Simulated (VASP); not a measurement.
Set up this calculation in VASP 6.6.1, as the native input.

* Task: single point
* Functional: PBE
* Potentials or basis: VASP PAW PBE potentials, release 64 (Al, N, Mg)
* Cutoff: 520 eV
* k mesh: 1 × 1 × 1, shifted
* Occupations: gaussian, width 0.01 eV
* Spin: no spin polarisation
* Dipole correction: no
* Further INCAR settings: LREAL = Auto; ALGO = Normal; EDIFF = 1e-06; NBANDS = 87

The structure of MgAl16N16 (a cell with a defect) lies in POSCAR:

```
MgAl16N16
1.0
    6.2595139365      0.0000000578      0.0000000000
   -3.1297570183      5.4208980555      0.0000000000
    0.0000000000      0.0000000000     10.0348064907
Al N Mg
16 16 1
Direct
    0.3926640054      0.1930357282      0.2459375145
    0.1750292786      0.3460883830      0.5145250814
    0.3314718614      0.1657968485      0.7462461574
    0.1632810689      0.3285742354      1.0036719397
    0.3326606777      0.6677129524      0.2540848643
    0.1723356597      0.8278043746      0.5116868910
    0.3330194942      0.6673133950      0.7629726902
    0.1631955897      0.8368396668      1.0026355918
    0.7992541910      0.2000237223      0.2470820748
    0.6702766072      0.3294201146      0.4797502831
    0.8355313972      0.1649577453      0.7464578866
    0.6649317927      0.3352768185      0.9608843213
    0.8066255347      0.6079713491      0.2455834781
    0.6543690053      0.8252957817      0.5143842478
    0.8343364905      0.6687437192      0.7462099328
    0.6716656813      0.8372758007      1.0035802361
    0.3156088747      0.1608809655      0.4487637050
    0.1624063610      0.3224052570      0.1987151905
    0.3203137449      0.1625911746      0.9324387696
    0.1733570110      0.3407239232      0.6978193523
    0.3325523856      0.6678643500      0.4445131968
    0.1612106579      0.8387104613      0.1958369580
    0.3316281986      0.6686764540      0.9510141489
    0.1706192240      0.8295368143      0.6951360751
    0.8456003643      0.1547261246      0.4550697148
    0.6642092188      0.3358368243      0.1367663765
    0.8362363746      0.1644316652      0.9342121001
    0.6686494886      0.3316475731      0.6877942574
    0.8394153480      0.6845655134      0.4482589485
    0.6778092078      0.8379338400      0.1985525996
    0.8370266294      0.6796297868      0.9324457050
    0.6595447813      0.8271106426      0.6976685337
   -0.0024337442      0.0030938782      0.3351335465
```

The input as run:

INCAR

```
PREC = Accurate ; ENCUT = 520
EDIFF = 1E-6 ; ISMEAR = 0
SIGMA = 0.01 ; LREAL = Auto
LASPH = T ; NELM = 120
ALGO = Normal ; ISIF = 2
LWAVE = F ; LCHARG = T
GGA = PE ; LELF = T
LVHAR = T ; NBANDS = 87
GGA_COMPAT = F
```

KPOINTS

```
Automatic mesh
0
Gamma
  1 1 1
  0.25 0.25 0.25
```

Potentials or basis: VASP PAW PBE potentials, release 64 (Al, N, Mg).

Launch:

```bash
$ cat potpaw_PBE.64/Al/POTCAR potpaw_PBE.64/N/POTCAR potpaw_PBE.64/Mg/POTCAR > POTCAR
$ mpirun -np 1 vasp_std > vasp.out
```

It gave:

| Item | Value |
| --- | --- |
| Pressure | 7.1 GPa |
| Largest force | 0.284 eV/Å |
| Band gap on the k mesh | 1.28 eV |

Caveat: the k points lie up to 0.58 Å⁻¹ apart.

Run time: 7 min on 1 thread of Intel Xeon 8481C, on a shared host, peak memory 0.49 GiB.
